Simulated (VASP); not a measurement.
Crystal: Fe.

```
Fe
1.0
     0.00000    1.80578    1.80578
     1.80578    0.00000    1.80578
     1.80578    1.80578    0.00000
Fe
1
Direct
  0.00000 0.00000 0.00000
```

* Program: VASP 6.6.1
* Task: relaxation of cell and atoms
* Functional: PBEsol
* Potentials or basis: VASP PAW PBE potentials, release 64 (Fe)
* Cutoff: 600 eV
* k mesh: 15 × 15 × 15
* Occupations: fermi-dirac, width 0.1 eV
* Spin: no spin polarisation

At the start: pressure -36.9 GPa; volume 11.78 Å³/atom.

Problem. Where does the relaxation end?

Solution. Over 5 steps the energy falls by 260.2 meV/atom and the volume is 9.86 Å³/atom (-16.2 %); space group Fm-3m (No. 225, to 0.05 Å).

The path:
```csv
step,energy change (eV),largest force (eV/Å),pressure (GPa),volume (Å³)
1,0.0000,0.0000,-36.87,11.78
2,0.4562,0.0000,134.78,7.74
3,-0.2589,0.0000,-3.53,9.98
4,-0.2601,0.0000,-1.20,9.90
5,-0.2602,0.0000,0.12,9.86
```

Final structure:
```
CELL_PARAMETERS angstrom
0.00000 1.70219 1.70219
1.70219 0.00000 1.70219
1.70219 1.70219 0.00000
ATOMIC_POSITIONS crystal
Fe 0.00000 0.00000 0.00000
```

Caveat: the volume moved by over 15 % at a fixed basis, so the end points are rough; the PAW data sets were made with another functional, which shifts forces and pressure a little; the run has no spin polarisation.

The PBEsol cell relaxation behind this took 16 s (wall time) on one MPI rank of AMD EPYC 9R45 (Zen 5). Launch command: `mpirun -np 1 vasp_std > vasp.out`. The host was shared, so the time is rough.
